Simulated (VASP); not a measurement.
# In3GaAs4 (I-42m) in VASP: single point with r2SCAN

Aim: the single point of In3GaAs4 with r2SCAN.

Everything below comes from runs of VASP 6.6.1. Logs are shortened: lines on timing, memory, paths and dates and some standing lists are left out, and cuts for length are marked.

### 1 The cell of the first run

It takes space group I-42m (No. 121, tetragonal). The conventional cell has a = 6.000 Å, b = 6.000 Å, c = 11.981 Å, α = 90.00°, β = 90.00°, γ = 90.00°. Ga (site symmetry -42m) has 4 As at 2.47 Å within 3.3 Å. Within 3.3 Å of As (site symmetry m) lie 1 Ga at 2.47 Å and 3 In at 2.63 to 2.65 Å. Within 3.5 Å of In (site symmetry -4) lie 4 As at 2.63 Å. Within 3.5 Å of In (site symmetry -42m) lie 4 As at 2.65 Å.

### 2 Single point, r2SCAN

POSCAR reads:

```
In3GaAs4
1.0
   -2.9997818585      2.9997818585      5.9904545123
    2.9997818585     -2.9997818585      5.9904545123
    2.9997818585      2.9997818585     -5.9904545123
Ga As In
1 4 3
Direct
    0.0000000000      0.0000000000      0.0000000000
    0.3570080130      0.3570080130      0.4741751742
    0.1171671612      0.6429919870      0.0000000000
    0.8828328388      0.8828328388      0.5258248258
    0.6429919870      0.1171671612      0.0000000000
    0.7500000000      0.2500000000      0.5000000000
    0.5000000000      0.5000000000      0.0000000000
    0.2500000000      0.7500000000      0.5000000000
```

INCAR.step1 reads:

```
SYSTEM = In3GaAs4
PREC = Accurate ; ENCUT = 520
ISMEAR = -1 ; SIGMA = 0.02
LREAL = .False. ; LASPH = .True.
NELM = 60 ; NBANDS = 46
GGA = PE ; ALGO = Normal
EDIFF = 1E-4 ; LWAVE = .True.
LCHARG = .False.
```

INCAR.step2 reads:

```
SYSTEM = In3GaAs4
PREC = Accurate ; ENCUT = 520
EDIFF = 1E-6 ; ISMEAR = -1
SIGMA = 0.02 ; LREAL = .False.
LASPH = .True. ; NELM = 60
ALGO = Normal ; ISIF = 2
LWAVE = .False. ; LCHARG = .False.
METAGGA = R2SCAN ; LMIXTAU = .True.
NBANDS = 46 ; ISTART = 1
```

KPOINTS reads:

```
Automatic mesh
0
Gamma
  6 6 6
  0 0 0
```

Potentials or basis: VASP PAW PBE potentials, release 64 (Ga_d, As, In_d).

Launch:

```sh
cat potpaw_PBE.64/Ga_d/POTCAR potpaw_PBE.64/As/POTCAR potpaw_PBE.64/In_d/POTCAR > POTCAR
cp INCAR.step1 INCAR
mpirun -np 1 vasp_std > vasp.out
cp INCAR.step2 INCAR
mpirun -np 1 vasp_std > vasp.out
```

OUTCAR:

```text
SYSTEM = In3GaAs4
   PREC = Accurate
   ENCUT = 520
   EDIFF = 1E-6
   ISMEAR = -1
   LREAL = .False.
   LASPH = .True.
   NELM = 60
   ISIF = 2
   METAGGA = R2SCAN
   ISTART = 1

 ion  position               nearest neighbor table
   1  0.000  0.000  0.000-   2 2.47   3 2.47   4 2.47   5 2.47
   2  0.357  0.357  0.474-   1 2.47   6 2.63   8 2.63   7 2.65
   3  0.117  0.643  0.000-   1 2.47   8 2.63   6 2.63   7 2.65
   4  0.883  0.883  0.526-   1 2.47   6 2.63   8 2.63   7 2.65
   5  0.643  0.117  0.000-   1 2.47   6 2.63   8 2.63   7 2.65
   6  0.750  0.250  0.500-   4 2.63   5 2.63   2 2.63   3 2.63
   7  0.500  0.500  0.000-   4 2.65   3 2.65   5 2.65   2 2.65
   8  0.250  0.750  0.500-   4 2.63   3 2.63   5 2.63   2 2.63

  LATTYP: Found a body centered tetragonal cell.
 ALAT       =     5.9995637170
 C/A-ratio  =     1.9969633776

  Lattice vectors:

 A1 = (  -2.9997818585,   2.9997818585,   5.9904545123)
 A2 = (   2.9997818585,  -2.9997818585,   5.9904545123)
 A3 = (   2.9997818585,   2.9997818585,  -5.9904545123)

Analysis of symmetry for initial positions (statically):
=====================================================================
 Subroutine PRICEL returns:
 Original cell was already a primitive cell.

 Routine SETGRP: Setting up the symmetry group for a
 body centered tetragonal supercell.

 Subroutine GETGRP returns: Found  8 space group operations
 (whereof  8 operations were pure point group operations)
 out of a pool of 16 trial point group operations.

The static configuration has the point symmetry D_2d.

Analysis of symmetry for dynamics (positions and initial velocities):
=====================================================================
 Subroutine PRICEL returns:
 Original cell was already a primitive cell.

 Routine SETGRP: Setting up the symmetry group for a
 body centered tetragonal supercell.

 Subroutine GETGRP returns: Found  8 space group operations
 (whereof  8 operations were pure point group operations)
 out of a pool of 16 trial point group operations.

The dynamic configuration has the point symmetry D_2d.

 Subroutine INISYM returns: Found  8 space group operations
 (whereof  8 operations are pure point group operations),
 and found     1 'primitive' translations

----------------------------------------------------------------------------------------

                                     Primitive cell

  volume of cell :     215.6250

  direct lattice vectors                    reciprocal lattice vectors
    -2.999781859  2.999781859  5.990454512     0.000000000  0.166678787  0.083466121
     2.999781859 -2.999781859  5.990454512     0.166678787  0.000000000  0.083466121
     2.999781859  2.999781859 -5.990454512     0.166678787  0.166678787  0.000000000

  length of vectors
     7.340499143  7.340499143  7.340499143     0.186409257  0.186409257  0.235719400

  position of ions in fractional coordinates (direct lattice)
     0.000000000  0.000000000  0.000000000
     0.357008013  0.357008013  0.474175174
     0.117167161  0.642991987  0.000000000
     0.882832839  0.882832839  0.525824826
     0.642991987  0.117167161  0.000000000
     0.750000000  0.250000000  0.500000000
     0.500000000  0.500000000  0.000000000
     0.250000000  0.750000000  0.500000000

  ion indices of the primitive-cell ions
   primitive index   ion index
                 1           1
                 2           2
                 3           3
                 4           4
                 5           5
                 6           6
                 7           7
                 8           8

----------------------------------------------------------------------------------------

 KPOINTS: Automatic mesh

Automatic generation of k-mesh.
 Grid dimensions read from file:
 generate k-points for:    6    6    6

 Generating k-lattice:

  Cartesian coordinates                     Fractional coordinates (reciprocal lattice)
     0.000000000  0.027779798  0.013911020     0.166666667  0.000000000  0.000000000
     0.027779798  0.000000000  0.013911020     0.000000000  0.166666667  0.000000000
     0.027779798  0.027779798  0.000000000     0.000000000  0.000000000  0.166666667

  Length of vectors
     0.031068210  0.031068210  0.039286567

  Shift w.r.t. Gamma in fractional coordinates (k-lattice)
     0.000000000  0.000000000  0.000000000

 Subroutine IBZKPT returns following result:
 ===========================================

 Found     30 irreducible k-points:

 Following reciprocal coordinates:
            Coordinates               Weight
  0.000000  0.000000  0.000000      1.000000
  0.166667  0.000000  0.000000      8.000000
  0.333333  0.000000  0.000000      8.000000
  0.500000 -0.000000  0.000000      4.000000
  0.166667  0.166667 -0.000000      8.000000
  0.333333  0.166667  0.000000     16.000000
[... 16 lines left out ...]
 -0.333333 -0.333333  0.166667      8.000000
 -0.166667 -0.333333  0.166667      8.000000
 [... further k-points ...]
   k-points           NKPTS =     30   k-points in BZ     NKDIM =     30   number of bands    NBANDS=     46
   number of dos      NEDOS =    301   number of ions     NIONS =      8
   total plane-waves  NPLWV = 175616
   dimension x,y,z NGX =    56 NGY =   56 NGZ =   56
   dimension x,y,z NGXF=   112 NGYF=  112 NGZF=  112
   ions per type =               1   4   3
   NGX,Y,Z   is equivalent  to a cutoff of  12.68, 12.68, 12.68 a.u.
   NGXF,Y,Z  is equivalent  to a cutoff of  25.37, 25.37, 25.37 a.u.
 SYSTEM =  In3GaAs4
   PREC   = accura    normal or accurate (medium, high low for compatibility)
   ISTART =      1    job   : 0-new  1-cont  2-samecut
   ICHARG =      0    charge: 1-file 2-atom 10-const
   ISPIN  =      1    spin polarized calculation?
   LNONCOLLINEAR =      F non collinear calculations
   LSORBIT =      F    spin-orbit coupling
   LASPH  =      T    aspherical Exc in radial PAW
   ENCUT  =  520.0 eV  38.22 Ry    6.18 a.u.  13.65 13.65 13.65*2*pi/ulx,y,z
   NELM   =     60;   NELMIN=  2; NELMDL=  0     # of ELM steps
   EDIFF  = 0.1E-05   stopping-criterion for ELM
   LREAL  =      F    real-space projection
   EDIFFG = 0.1E-04   stopping-criterion for IOM
   NSW    =      0    number of steps for IOM
   IBRION =     -1    ionic relax: 0-MD 1-quasi-New 2-CG
   NFREE  =      0    steps in history (QN), initial steepest desc. (CG)
   ISIF   =      2    stress and relaxation
   ISYM   =      2    0-nonsym 1-usesym 2-fastsym
   POTIM  = 0.5000    time-step for ionic-motion
   TEBEG  =    0.0;   TEEND  =   0.0 temperature during run
   PSTRESS=    0.0 pullay stress
   NELECT =      72.0000    total number of electrons
   NUPDOWN=      -1.0000    fix difference up-down
   EMIN   =  10.00;   EMAX   =-10.00  energy-range for DOS
   EFERMI =   0.00;   METHOD = LEGACY
   ISMEAR =    -1;   SIGMA  =   0.02  broadening in eV -4-tet -1-fermi 0-gaus
   EFERMI_NEDOS =   21; number of points for ismear=-14 and -15
   IALGO  =     38    algorithm
   IMIX   =      4    mixing-type and parameters
     AMIX     =   0.40;   BMIX     =  1.00
     AMIX_MAG =   1.60;   BMIX_MAG =  1.00
  volume/ion in A,a.u.               =      26.95       181.89
  Fermi-wavevector in a.u.,A,eV,Ry     =   1.135758  2.146272 17.550796  1.289947
  Thomas-Fermi vector in A             =   2.272463
   LORBIT       =      0    0 simple, 1 ext, 2 COOP (PROOUT), +10 PAW based schemes
   METAGGA = R2SCAN    functional components
   LHFCALC =     F    Hartree Fock is set to
   AEXX    =    0.0000 exact exchange contribution
   IVDW    =     0    specifies the selected vdW correction
   LEPSILON=     F    determine dielectric tensor
   LRPA    =     F    only Hartree local field effects (RPA)
 non-spin polarized calculation
  energy-cutoff  :      520.00
  volume of cell :      215.63
 maximum number of plane-waves:      5831
 NGX is ok and might be reduce to    56
   NGX = 27   NGY = 27   NGZ = 27

 number of electron      72.0000009 magnetization

 Free energy of the ion-electron system (eV)
  ---------------------------------------------------
  ext. energy  EPLUGINS =         0.00000000
  ---------------------------------------------------
  free energy    TOTEN  =      -141.16762544 eV

  energy without entropy =     -141.16761114  energy(sigma->0) =     -141.16761829

 E-fermi :   4.0529     XC(G=0):  -9.6923

 val. band max:        3.9338198171   @ k =   0.0000   0.0000   0.0000
 cond. band min:       4.1557304337   @ k =   0.0000   0.0000   0.0000
 fundamental gap:      0.2219106166
 Fermi energy:         4.0528567079

 k-point     1 :       0.0000    0.0000    0.0000
  band No.  band energies     occupation
      1     -11.2701      2.00000
      2     -11.2671      2.00000
      3     -11.2670      2.00000
      4     -11.1689      2.00000
      5     -11.1671      2.00000
      6     -10.9954      2.00000
[... 38 lines left out ...]
     45       8.6691      0.00000
     46       8.6691      0.00000

 k-point     2 :       0.1667    0.0000    0.0000
  band No.  band energies     occupation
      1     -11.2687      2.00000
      2     -11.2663      2.00000
      3     -11.2661      2.00000
      4     -11.1689      2.00000
      5     -11.1670      2.00000
      6     -10.9959      2.00000
[... 38 lines left out ...]
     45       8.6668      0.00000
     46       9.0954      0.00000

 k-point     3 :       0.3333    0.0000    0.0000
  band No.  band energies     occupation
      1     -11.2669      2.00000
      2     -11.2645      2.00000
      3     -11.2630      2.00000
      4     -11.1688      2.00000
      5     -11.1669      2.00000
      6     -11.0045      2.00000
[... 1018 lines left out ...]
     45       9.2852      0.00000
     46       9.4581      0.00000

 k-point    24 :      -0.1667   -0.3333    0.1667
  band No.  band energies     occupation
      1     -11.2685      2.00000
      2     -11.2678      2.00000
      3     -11.2649      2.00000
      4     -11.1689      2.00000
      5     -11.1671      2.00000
      6     -11.0016      2.00000
[... 38 lines left out ...]
     45       8.6952      0.00000
     46       9.1945      0.00000

 [... further k-points ...]

------------------------ aborting loop because EDIFF is reached ----------------------------------------

  FORCE on cell =-STRESS in cart. coord.  units (eV):
  Direction    XX          YY          ZZ          XY          YZ          ZX
  --------------------------------------------------------------------------------------
  -------------------------------------------------------------------------------------
  Total        0.0100837      0.0100837      0.0098843      0.0000000      0.0000000      0.0000000
  in kB        0.0749259      0.0749259      0.0734441      0.0000000      0.0000000      0.0000000
  external PRESSURE =       0.0744320 kB  Pullay stress =       0.0000000 kB

 VOLUME and BASIS-vectors are now :
 -----------------------------------------------------------------------------
  energy-cutoff  :      520.00
  volume of cell :      215.63
      direct lattice vectors                 reciprocal lattice vectors
    -2.999781859  2.999781859  5.990454512     0.000000000  0.166678787  0.083466121
     2.999781859 -2.999781859  5.990454512     0.166678787  0.000000000  0.083466121
     2.999781859  2.999781859 -5.990454512     0.166678787  0.166678787  0.000000000

 POSITION                                       TOTAL-FORCE (eV/Angst)
 -----------------------------------------------------------------------------------
      0.00000      0.00000      0.00000        -0.000000      0.000000      0.000000
      1.42242      1.42242      1.43676         0.002017      0.002017     -0.000517
      1.57736     -1.57736      4.55370        -0.002017      0.002017      0.000517
      1.57736      1.57736      7.42721        -0.002017     -0.002017     -0.000517
     -1.57736      1.57736      4.55370         0.002017     -0.002017      0.000517
      0.00000      2.99978      2.99523         0.000000      0.000000      0.000000
      0.00000      0.00000      5.99045        -0.000000     -0.000000      0.000000
      2.99978      0.00000      2.99523         0.000000     -0.000000      0.000000
 -----------------------------------------------------------------------------------
    total drift:                               -0.000047     -0.000047      0.000040

  FREE ENERGIE OF THE ION-ELECTRON SYSTEM (eV)
  ---------------------------------------------------
  free  energy   TOTEN  =      -141.1676254388 eV

  energy  without entropy=     -141.1676111431  energy(sigma->0) =     -141.16761829
```

Run time: 37 min. Hardware: 1 thread of Oxide Virtual Turin-like, shared host; peak memory 0.61 GiB.

What came out:

```yaml
Free_energy: -141.1676 eV
Pressure: 0.0 GPa
Band_gap_on_the_k_mesh: 0.22 eV
```

Forces in eV/Å, atoms in the order of the input:
```
Ga   0.000  0.000  0.000
As   0.002  0.002 -0.001
As  -0.002  0.002  0.001
As  -0.002 -0.002 -0.001
As   0.002 -0.002  0.001
In   0.000  0.000  0.000
In   0.000  0.000  0.000
In   0.000  0.000  0.000
```

Caveat: semilocal functionals underestimate gaps, and a narrow one can read as zero; the PAW data sets were made with another functional, which shifts forces and pressure a little; spin-orbit coupling is left out, which moves the levels of the heavy elements.
